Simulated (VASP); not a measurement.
# Rb (Cmcm) in VASP: relaxation of cell and atoms with PBE

Aim: the relaxation of cell and atoms of Rb with PBE.

Everything below comes from runs of VASP 6.6.1. Logs are shortened: lines on timing, memory, paths and dates and some standing lists are left out, and cuts for length are marked.

## 1. The cell of the first run

Symmetry: Cmcm, No. 63, orthorhombic system. Conventional cell: a = 4.954 Å, b = 13.889 Å, c = 5.416 Å, α = 90.00°, β = 90.00°, γ = 90.00°.

## 2. Relaxation of cell and atoms, PBE

INCAR reads:

```
SYSTEM = Rb
PREC = Accurate
ENCUT = 600
EDIFF = 1E-7
ISMEAR = 0
SIGMA = 0.1
LREAL = .FALSE.
LASPH = .TRUE.
NELM = 100
ALGO = Fast
ISIF = 3
LWAVE = .FALSE.
LCHARG = .FALSE.
GGA = PE
IBRION = 2
NSW = 100
EDIFFG = -0.01
KPAR = 2
```

KPOINTS reads:

```
regular mesh
0
G
  12 12 10
  0 0 0
```

POSCAR reads:

```
Rb
1.0
    2.4771753970     -6.9446330958      0.0000000000
    2.4771753970      6.9446330958      0.0000000000
    0.0000000000      0.0000000000      5.4156179370
Rb
2
Direct
    0.8670000000      0.1330000000      0.2500000000
    0.1330000000      0.8670000000      0.7500000000
```

Potentials or basis: VASP PAW PBE potentials, release 64 (Rb_sv).

Launch:

```
$ cat potpaw_PBE.64/Rb_sv/POTCAR > POTCAR
$ mpirun -np 2 vasp_std > vasp.out
```

OUTCAR:

```text
SYSTEM = Rb
   PREC = Accurate
   ENCUT = 600
   EDIFF = 1E-7
   ISMEAR = 0
   LREAL = .FALSE.
   LASPH = .TRUE.
   NELM = 100
   ISIF = 3
   GGA = PE
   IBRION = 2
   NSW = 100
   EDIFFG = -0.01

 ion  position               nearest neighbor table
   1  0.867  0.133  0.250-   2 4.58   2 4.58   2 4.90   2 4.90   2 4.90   2 4.90
   2  0.133  0.867  0.750-   1 4.58   1 4.58   1 4.90   1 4.90   1 4.90   1 4.90

  LATTYP: Found a base centered orthorhombic cell.
 ALAT       =     4.9543507940
 B/A-ratio  =     2.8034482759
 C/A-ratio  =     1.0931034483

  Lattice vectors:

 A1 = (   2.4771753970,  -6.9446330958,   0.0000000000)
 A2 = (   2.4771753970,   6.9446330958,   0.0000000000)
 A3 = (   0.0000000000,   0.0000000000,   5.4156179370)

Analysis of symmetry for initial positions (statically):
=====================================================================
 Subroutine PRICEL returns:
 Original cell was already a primitive cell.

 Routine SETGRP: Setting up the symmetry group for a
 base centered orthorhombic supercell.

 Subroutine GETGRP returns: Found  8 space group operations
 (whereof  4 operations were pure point group operations)
 out of a pool of  8 trial point group operations.

The static configuration has the point symmetry C_2h.
 The point group associated with its full space group is D_2h.

Analysis of symmetry for dynamics (positions and initial velocities):
=====================================================================
 Subroutine PRICEL returns:
 Original cell was already a primitive cell.

 Routine SETGRP: Setting up the symmetry group for a
 base centered orthorhombic supercell.

 Subroutine GETGRP returns: Found  8 space group operations
 (whereof  4 operations were pure point group operations)
 out of a pool of  8 trial point group operations.

The dynamic configuration has the point symmetry C_2h.
 The point group associated with its full space group is D_2h.

 Subroutine INISYM returns: Found  8 space group operations
 (whereof  4 operations are pure point group operations),
 and found     1 'primitive' translations

----------------------------------------------------------------------------------------

                                     Primitive cell

  volume of cell :     186.3306

  direct lattice vectors                    reciprocal lattice vectors
     2.477175397 -6.944633096  0.000000000     0.201842793 -0.071998044  0.000000000
     2.477175397  6.944633096  0.000000000     0.201842793  0.071998044  0.000000000
     0.000000000  0.000000000  5.415617937     0.000000000  0.000000000  0.184651135

  length of vectors
     7.373216854  7.373216854  5.415617937     0.214299396  0.214299396  0.184651135

  position of ions in fractional coordinates (direct lattice)
     0.867000000  0.133000000  0.250000000
     0.133000000  0.867000000  0.750000000

  ion indices of the primitive-cell ions
   primitive index   ion index
                 1           1
                 2           2

----------------------------------------------------------------------------------------

 KPOINTS: regular mesh

Automatic generation of k-mesh.
 Grid dimensions read from file:
 generate k-points for:   12   12   10

 Generating k-lattice:

  Cartesian coordinates                     Fractional coordinates (reciprocal lattice)
     0.016820233 -0.005999837  0.000000000     0.083333333  0.000000000  0.000000000
     0.016820233  0.005999837  0.000000000     0.000000000  0.083333333  0.000000000
     0.000000000  0.000000000  0.018465114     0.000000000  0.000000000  0.100000000

  Length of vectors
     0.017858283  0.017858283  0.018465114

  Shift w.r.t. Gamma in fractional coordinates (k-lattice)
     0.000000000  0.000000000  0.000000000

 Subroutine IBZKPT returns following result:
 ===========================================

 Found    258 irreducible k-points:

 Following reciprocal coordinates:
            Coordinates               Weight
  0.000000  0.000000  0.000000      1.000000
  0.083333  0.000000  0.000000      4.000000
  0.166667  0.000000  0.000000      4.000000
  0.250000  0.000000  0.000000      4.000000
  0.333333 -0.000000  0.000000      4.000000
  0.416667 -0.000000  0.000000      4.000000
[... 16 lines left out ...]
  0.500000  0.166667  0.000000      4.000000
 -0.416667  0.166667  0.000000      4.000000
 [... further k-points ...]
   k-points           NKPTS =    258   k-points in BZ     NKDIM =    258   number of bands    NBANDS=     13
   number of dos      NEDOS =    301   number of ions     NIONS =      2
   total plane-waves  NPLWV = 172800
   dimension x,y,z NGX =    60 NGY =   60 NGZ =   48
   dimension x,y,z NGXF=   120 NGYF=  120 NGZF=   96
   ions per type =               2
   NGX,Y,Z   is equivalent  to a cutoff of  13.53, 13.53, 14.73 a.u.
   NGXF,Y,Z  is equivalent  to a cutoff of  27.06, 27.06, 29.47 a.u.
 SYSTEM =  Rb
   PREC   = accura    normal or accurate (medium, high low for compatibility)
   ISTART =      0    job   : 0-new  1-cont  2-samecut
   ICHARG =      2    charge: 1-file 2-atom 10-const
   ISPIN  =      1    spin polarized calculation?
   LNONCOLLINEAR =      F non collinear calculations
   LSORBIT =      F    spin-orbit coupling
   LASPH  =      T    aspherical Exc in radial PAW
   ENCUT  =  600.0 eV  44.10 Ry    6.64 a.u.  14.73 14.73 10.82*2*pi/ulx,y,z
   NELM   =    100;   NELMIN=  2; NELMDL= -5     # of ELM steps
   EDIFF  = 0.1E-06   stopping-criterion for ELM
   LREAL  =      F    real-space projection
   EDIFFG = -.1E-01   stopping-criterion for IOM
   NSW    =    100    number of steps for IOM
   IBRION =      2    ionic relax: 0-MD 1-quasi-New 2-CG
   NFREE  =      1    steps in history (QN), initial steepest desc. (CG)
   ISIF   =      3    stress and relaxation
   ISYM   =      2    0-nonsym 1-usesym 2-fastsym
   POTIM  = 0.5000    time-step for ionic-motion
   TEBEG  =    0.0;   TEEND  =   0.0 temperature during run
   PSTRESS=    0.0 pullay stress
   NELECT =      18.0000    total number of electrons
   NUPDOWN=      -1.0000    fix difference up-down
   EMIN   =  10.00;   EMAX   =-10.00  energy-range for DOS
   EFERMI =   0.00;   METHOD = LEGACY
   ISMEAR =     0;   SIGMA  =   0.10  broadening in eV -4-tet -1-fermi 0-gaus
   EFERMI_NEDOS =   21; number of points for ismear=-14 and -15
   IALGO  =     68    algorithm
   IMIX   =      4    mixing-type and parameters
     AMIX     =   0.40;   BMIX     =  1.00
     AMIX_MAG =   1.60;   BMIX_MAG =  1.00
  volume/ion in A,a.u.               =      93.17       628.71
  Fermi-wavevector in a.u.,A,eV,Ry     =   0.751169  1.419504  7.677153  0.564255
  Thomas-Fermi vector in A             =   1.848088
   LORBIT       =      0    0 simple, 1 ext, 2 COOP (PROOUT), +10 PAW based schemes
   GGA     = PE    functional components
   LHFCALC =     F    Hartree Fock is set to
   AEXX    =    0.0000 exact exchange contribution
   IVDW    =     0    specifies the selected vdW correction
   LEPSILON=     F    determine dielectric tensor
   LRPA    =     F    only Hartree local field effects (RPA)
 conjugate gradient relaxation of ions
 non-spin polarized calculation
 RMM-DIIS sequential band-by-band and
 Gauss-broadening in eV      SIGMA  =   0.10
  energy-cutoff  :      600.00
  volume of cell :      186.33
 maximum number of plane-waves:      6250
   NGX = 29   NGY = 29   NGZ = 21

--------------------------------------- Ionic step        1  -------------------------------------------

 number of electron      18.0000000 magnetization

 Free energy of the ion-electron system (eV)
  ---------------------------------------------------
  ext. energy  EPLUGINS =         0.00000000
  ---------------------------------------------------
  free energy    TOTEN  =        -1.78793883 eV

  energy without entropy =       -1.77948253  energy(sigma->0) =       -1.78371068

------------------------ aborting loop because EDIFF is reached ----------------------------------------

  FORCE on cell =-STRESS in cart. coord.  units (eV):
  Direction    XX          YY          ZZ          XY          YZ          ZX
  --------------------------------------------------------------------------------------
  -------------------------------------------------------------------------------------
  Total       -0.0797922      0.3109311     -0.0159203      0.0000000     -0.0000000      0.0000000
  in kB       -0.6860994      2.6735647     -0.1368921      0.0000000     -0.0000000      0.0000000
  external PRESSURE =       0.6168577 kB  Pullay stress =       0.0000000 kB
[... 89 lines left out ...]
  FREE ENERGIE OF THE ION-ELECTRON SYSTEM (eV)
  ---------------------------------------------------
  free  energy   TOTEN  =        -1.7962564475 eV

  energy  without entropy=       -1.7875944278  energy(sigma->0) =       -1.79192544

[... ionic steps 4 to 12 ...]

--------------------------------------- Ionic step       13  -------------------------------------------

 number of electron      18.0000000 magnetization

------------------------ aborting loop because EDIFF is reached ----------------------------------------
[... 67 lines left out ...]
--------------------------------------- Ionic step       15  -------------------------------------------

 number of electron      18.0000000 magnetization

 Free energy of the ion-electron system (eV)
  ---------------------------------------------------
  ext. energy  EPLUGINS =         0.00000000
  ---------------------------------------------------
  free energy    TOTEN  =        -1.81809777 eV

  energy without entropy =       -1.80847268  energy(sigma->0) =       -1.81328522

 E-fermi :  -0.0609     XC(G=0):  -5.3688

 val. band max:       -0.0609458421   @ k =  -0.3333   0.3333   0.5000
 cond. band min:      -0.0574138251   @ k =  -0.4167   0.4167   0.4000
 fundamental gap:      0.0035320170
 Fermi energy:        -0.0608935244

 k-point     1 :       0.0000    0.0000    0.0000
  band No.  band energies     occupation
      1     -29.0189      2.00000
      2     -29.0148      2.00000
      3     -13.1528      2.00000
      4     -13.0849      2.00000
      5     -13.0695      2.00000
      6     -13.0625      2.00000
      7     -13.0595      2.00000
      8     -13.0588      2.00000
      9      -1.9891      2.00000
     10       0.2501      0.00001
     11       0.7581      0.00000
     12       2.1416      0.00000
     13       2.7751      0.00000
[... 354 lines left out ...]
  band No.  band energies     occupation
      1     -29.0166      2.00000
      2     -29.0144      2.00000
      3     -13.1323      2.00000
      4     -13.1169      2.00000
      5     -13.0977      2.00000
      6     -13.0749      2.00000
      7     -13.0731      2.00000
      8     -13.0615      2.00000
      9      -1.2596      2.00000
     10      -0.2012      1.95279
     11       1.5532      0.00000
     12       1.8891      0.00000
     13       2.4334      0.00000

 [... further k-points ...]

------------------------ aborting loop because EDIFF is reached ----------------------------------------

  FORCE on cell =-STRESS in cart. coord.  units (eV):
  Direction    XX          YY          ZZ          XY          YZ          ZX
  --------------------------------------------------------------------------------------
  -------------------------------------------------------------------------------------
  Total       -0.0196147     -0.0130607     -0.0137234      0.0000000      0.0000000      0.0000000
  in kB       -0.1663197     -0.1107457     -0.1163653      0.0000000      0.0000000      0.0000000
  external PRESSURE =      -0.1311435 kB  Pullay stress =       0.0000000 kB
[... 17 lines left out ...]
  FREE ENERGIE OF THE ION-ELECTRON SYSTEM (eV)
  ---------------------------------------------------
  free  energy   TOTEN  =        -1.8180977656 eV

  energy  without entropy=       -1.8084726785  energy(sigma->0) =       -1.81328522

 reached required accuracy - stopping structural energy minimisation
```

Wall time 76 min (2 MPI ranks of AMD EPYC 9R45 (Zen 5), shared host); peak memory 0.91 GiB.

Results:

* Free energy: -1.8181 eV
* Relaxed volume: 94.48 Å³/atom
* Relaxed cell: a = 8.346 Å, b = 8.346 Å, c = 4.940 Å, α = 90.00°, β = 90.00°, γ = 146.69°
* Space group after relaxing (to 0.1 Å): Cmcm (No. 63)
* Energy gained by relaxing: 15.1 meV/atom
* Ionic steps: 15
* Pressure after relaxing: 0.0 GPa
* Largest force after relaxing: 0.005 eV/Å
* Band gap on the k mesh: zero (bands 9 and 10 overlap by 2.09 eV)

Forces on the atoms (eV/Å):
```
Rb   0.000 -0.005  0.000
Rb   0.000  0.005  0.000
```

Step by step:
| step | energy change (eV) | largest force (eV/Å) | pressure (GPa) | volume (Å³) |
| --- | --- | --- | --- | --- |
| 1 | 0.0000 | 0.0203 | 0.06 | 186.33 |
| 2 | -0.0024 | 0.0163 | 0.04 | 187.29 |
| 3 | -0.0083 | 0.0067 | 0.00 | 190.15 |
| 4 | -0.0144 | 0.0082 | -0.07 | 195.70 |
| 5 | -0.0148 | 0.0119 | -0.10 | 197.67 |
| 6 | -0.0188 | 0.0163 | -0.09 | 196.05 |
| 7 | -0.0267 | 0.0278 | -0.03 | 190.83 |
| 8 | -0.0275 | 0.0327 | 0.00 | 188.13 |
| 9 | -0.0275 | 0.0321 | -0.01 | 188.79 |
| 10 | -0.0290 | 0.0278 | 0.00 | 188.42 |
| 11 | -0.0296 | 0.0183 | 0.01 | 187.76 |
| 12 | -0.0297 | 0.0185 | 0.01 | 187.90 |
| 13 | -0.0298 | 0.0169 | 0.00 | 188.33 |
| 14 | -0.0300 | 0.0075 | -0.02 | 189.61 |
| 15 | -0.0302 | 0.0050 | -0.01 | 188.95 |

Final structure:
```
Rb
1.0
     2.39209   -7.99566    0.00000
     2.39209    7.99566    0.00000
     0.00000    0.00000    4.93954
Rb
2
Direct
  0.86801 0.13199 0.25000
  0.13199 0.86801 0.75000
```

Levels at points of the mesh, in eV from the Fermi level:
| k point | band 7 | band 8 | band 9 | band 10 | band 11 | band 12 |
| --- | --- | --- | --- | --- | --- | --- |
| (0.00, 0.00, 0.00) | -13.00 | -13.00 | -1.93 | 0.31 | 0.82 | 2.20 |
| (0.50, 0.00, 0.00) | -13.01 | -13.00 | -0.13 | 0.22 | 0.79 | 1.35 |
| (0.50, 0.50, 0.00) | -13.01 | -13.00 | -1.29 | -1.14 | 2.10 | 2.36 |
| (0.00, 0.00, 0.50) | -13.00 | -13.00 | -0.19 | -0.19 | 1.48 | 1.48 |
| (0.50, 0.00, 0.50) | -13.02 | -13.02 | 0.94 | 0.94 | 1.65 | 1.65 |
| (0.50, 0.50, 0.50) | -13.00 | -13.00 | 0.12 | 0.12 | 0.61 | 0.61 |
